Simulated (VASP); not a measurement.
# CrB3S2 (P6/mmm) in VASP: further runs, part 2 of 2

VASP 6.6.1. Earlier steps stand in the parts before.

## (4) Single point, PBE

This run uses another cell than the first one, of 17.94 Å³/atom.

Contents of INCAR:

```
SYSTEM = CrB3S2
ALGO     = Normal         ! electronic algorithm
EDIFF    = 1E-6           ! SCF threshold, eV
ENCUT    = 520            ! plane-wave cutoff, eV
GGA      = PE             ! functional
ISIF     = 2              ! what is computed and relaxed
ISMEAR   = 0              ! smearing method
LASPH    = .TRUE.         ! aspherical terms in the spheres
LCHARG   = .FALSE.        ! write CHGCAR
LREAL    = .FALSE.        ! projectors in reciprocal space
LWAVE    = .FALSE.        ! write WAVECAR
NBANDS   = 26             ! bands
NELM     = 80             ! most SCF steps
PREC     = Accurate       ! precision mode
SIGMA    = 0.1            ! smearing width, eV
```

Contents of KPOINTS:

```
k-points
0
G
  12 12 6
  0 0 0
```

Contents of POSCAR:

```
CrB3S2
1.0
    4.1595284439      0.0000000000      0.0000000000
   -2.0797642220      3.6022573002      0.0000000000
    0.0000000000      0.0000000000      7.1852637020
Cr B S
1 3 2
Direct
    0.0000000000      0.0000000000      0.5000000000
    0.0000000000      0.0000000000      0.0000000000
    0.0000000000      0.0000000000      0.7802785713
    0.0000000000      0.0000000000      0.2197214287
    0.3333333333      0.6666666667      0.5000000000
    0.6666666667      0.3333333333      0.5000000000
```

Potentials or basis: VASP PAW PBE potentials, release 64 (Cr_pv, B, S).

Started as:

```console
cat potpaw_PBE.64/Cr_pv/POTCAR potpaw_PBE.64/B/POTCAR potpaw_PBE.64/S/POTCAR > POTCAR
mpirun -np 1 vasp_std > vasp.out
```

OUTCAR:

```text
SYSTEM = CrB3S2
   EDIFF = 1E-6
   ENCUT = 520
   GGA = PE
   ISIF = 2
   ISMEAR = 0
   LASPH = .TRUE.
   LREAL = .FALSE.
   NELM = 80
   PREC = Accurate

 ion  position               nearest neighbor table
   1  0.000  0.000  0.500-   3 2.01   4 2.01   5 2.40   6 2.40   6 2.40   5 2.40   6 2.40   5 2.40

   2  0.000  0.000  0.000-   3 1.58   4 1.58
   3  0.000  0.000  0.780-   2 1.58   1 2.01
   4  0.000  0.000  0.220-   2 1.58   1 2.01
   5  0.333  0.667  0.500-   6 2.40   6 2.40   1 2.40   1 2.40   1 2.40   6 2.40
   6  0.667  0.333  0.500-   5 2.40   5 2.40   1 2.40   1 2.40   1 2.40   5 2.40

  LATTYP: Found a hexagonal cell.
 ALAT       =     4.1595284439
 C/A-ratio  =     1.7274226631

  Lattice vectors:

 A1 = (   4.1595284439,   0.0000000000,   0.0000000000)
 A2 = (  -2.0797642220,   3.6022573002,   0.0000000000)
 A3 = (   0.0000000000,   0.0000000000,   7.1852637020)

Analysis of symmetry for initial positions (statically):
[... 177 lines left out ...]
  ---------------------------------------------------
  free energy    TOTEN  =       -30.80734007 eV

  energy without entropy =      -30.79108269  energy(sigma->0) =      -30.79921138

 E-fermi :   2.5202     XC(G=0):  -8.8888

 val. band max:        2.5183894648   @ k =   0.4167   0.0833   0.0000
 cond. band min:       2.5425626903   @ k =   0.1667   0.0000   0.0000
 fundamental gap:      0.0241732255
 Fermi energy:         2.5202294421

 k-point     1 :       0.0000    0.0000    0.0000
  band No.  band energies     occupation
      1     -40.7557      2.00000
      2     -40.7557      2.00000
      3     -40.6185      2.00000
      4     -13.7905      2.00000
      5      -7.0723      2.00000
      6      -5.6264      2.00000
[... 685 lines left out ...]
     25       8.6176      0.00000
     26       9.2475      0.00000

 [... further k-points ...]
[... 5 lines left out ...]
  --------------------------------------------------------------------------------------
  -------------------------------------------------------------------------------------
  Total       -0.0921244     -0.0921244     -0.0905674      0.0000000      0.0000000     -0.0000000
  in kB       -1.3709568     -1.3709568     -1.3477865      0.0000000      0.0000000     -0.0000000
  external PRESSURE =      -1.3632334 kB  Pullay stress =       0.0000000 kB

 VOLUME and BASIS-vectors are now :
 -----------------------------------------------------------------------------
  energy-cutoff  :      520.00
  volume of cell :      107.66
      direct lattice vectors                 reciprocal lattice vectors
     4.159528444  0.000000000  0.000000000     0.240411867  0.138801856  0.000000000
    -2.079764222  3.602257300  0.000000000     0.000000000  0.277603713  0.000000000
     0.000000000  0.000000000  7.185263702     0.000000000  0.000000000  0.139173737

 POSITION                                       TOTAL-FORCE (eV/Angst)
 -----------------------------------------------------------------------------------
      0.00000      0.00000      3.59263         0.000000      0.000000      0.000000
      0.00000      0.00000      0.00000         0.000000      0.000000      0.000000
      0.00000      0.00000      5.60651         0.000000     -0.000000     -0.016665
      0.00000      0.00000      1.57876         0.000000      0.000000      0.016665
     -0.00000      2.40150      3.59263         0.000000      0.000000      0.000000
      2.07976      1.20075      3.59263        -0.000000      0.000000     -0.000000
 -----------------------------------------------------------------------------------
    total drift:                                0.000000     -0.000000      0.000000

  FREE ENERGIE OF THE ION-ELECTRON SYSTEM (eV)
  ---------------------------------------------------
  free  energy   TOTEN  =       -30.8073400745 eV

  energy  without entropy=      -30.7910826864  energy(sigma->0) =      -30.79921138
```

Run time: 3.4 min. Hardware: 1 thread of Intel Xeon Platinum 8488C (Sapphire Rapids), shared host; peak memory 0.34 GiB.

What came out:

- Free energy: -30.8073 eV
- Pressure: -0.1 GPa
- Largest force: 0.017 eV/Å
- Band gap on the k mesh: zero (an odd number of electrons rules out a gap without spin polarisation)

Forces in eV/Å, atoms in the order of the input:
```
Cr   0.000  0.000  0.000
B    0.000  0.000  0.000
B    0.000  0.000 -0.017
B    0.000  0.000  0.017
S    0.000  0.000  0.000
S    0.000  0.000  0.000
```

Caveat: the run has no spin polarisation.

## (5) Single point, PBE, collinear spin, ferromagnetic start

Contents of INCAR:

```
SYSTEM = CrB3S2
PREC = Accurate
ENCUT = 520
EDIFF = 1E-7
ISMEAR = 0
SIGMA = 0.1
LREAL = .FALSE.
LASPH = .TRUE.
NELM = 150
ALGO = Normal
ISIF = 2
LWAVE = .FALSE.
LCHARG = .FALSE.
ISPIN = 2
MAGMOM = 3 0 0 0 0 0
LORBIT = 11
LMAXMIX = 4
GGA = PE
NBANDS = 30
```

Contents of KPOINTS:

```
regular mesh
0
G
  6 6 2
  0 0 0
```

Contents of POSCAR:

```
CrB3S2
1.0
    4.1688816521      0.0000000000      0.0000000000
   -2.0844408261      3.6103574161      0.0000000000
    0.0000000000      0.0000000000      7.1773073501
Cr B S
1 3 2
Direct
    0.0000000000      0.0000000000      0.5000000000
    0.0000000000      0.0000000000      0.0000000000
    0.0000000000      0.0000000000      0.7803332799
    0.0000000000      0.0000000000      0.2196667201
    0.3333333333      0.6666666667      0.5000000000
    0.6666666667      0.3333333333      0.5000000000
```

Started as:

```console
cat potpaw_PBE.64/Cr_pv/POTCAR potpaw_PBE.64/B/POTCAR potpaw_PBE.64/S/POTCAR > POTCAR
mpirun -np 1 vasp_std > vasp.out
```

Wall time 2.7 min (1 thread of Intel Xeon Platinum 8488C (Sapphire Rapids), shared host); peak memory 0.29 GiB.

Results (log left out):

```
Free energy                                           : -30.7291 eV
Pressure                                              : 0.1 GPa
Largest force                                         : 0.023 eV/Å
Net moment                                            : 0.00 μB per cell
Valence electrons inside the program's atomic spheres : Cr 11.07; B 1.88, 1.72 (each value once); S 3.60
```

Forces on the atoms (eV/Å):
```
Cr   0.000  0.000  0.000
B    0.000  0.000  0.000
B    0.000  0.000 -0.023
B    0.000  0.000  0.023
S    0.000  0.000  0.000
S    0.000  0.000  0.000
```

Stress tensor (GPa, compression positive):
```
 0.22  0.00  0.00
 0.00  0.22  0.00
 0.00  0.00 -0.13
```

Levels at points of the mesh, in eV from the Fermi level:
Spin up:
```
           k point  band 12  band 13  band 14  band 15  band 16  band 17  band 18  band 19  band 20  band 21
(0.00, 0.00, 0.00)    -1.77    -1.77    -1.02    -1.02     0.30     0.73     0.73     0.96     1.96     1.96
(0.50, 0.00, 0.00)    -2.28    -2.10    -1.30    -1.28    -0.02     0.06     0.55     0.91     0.98     2.92
(0.00, 0.00, 0.50)    -1.68    -1.68    -1.25    -1.25     0.30     0.40     1.12     1.12     1.96     1.96
(0.50, 0.00, 0.50)    -2.80    -2.10    -1.56    -0.47    -0.46     0.55     0.84     0.87     0.94     1.35
```
Spin down:
| k point | band 13 | band 14 | band 15 | band 16 | band 17 | band 18 | band 19 | band 20 |
| --- | --- | --- | --- | --- | --- | --- | --- | --- |
| (0.00, 0.00, 0.00) | -1.77 | -1.02 | -1.02 | 0.31 | 0.73 | 0.73 | 0.96 | 1.96 |
| (0.50, 0.00, 0.00) | -2.10 | -1.30 | -1.28 | -0.02 | 0.06 | 0.55 | 0.91 | 0.98 |
| (0.00, 0.00, 0.50) | -1.68 | -1.25 | -1.25 | 0.30 | 0.41 | 1.12 | 1.12 | 1.96 |
| (0.50, 0.00, 0.50) | -2.10 | -1.56 | -0.47 | -0.46 | 0.55 | 0.84 | 0.87 | 0.94 |

Caveat: the k points lie up to 0.44 Å⁻¹ apart.
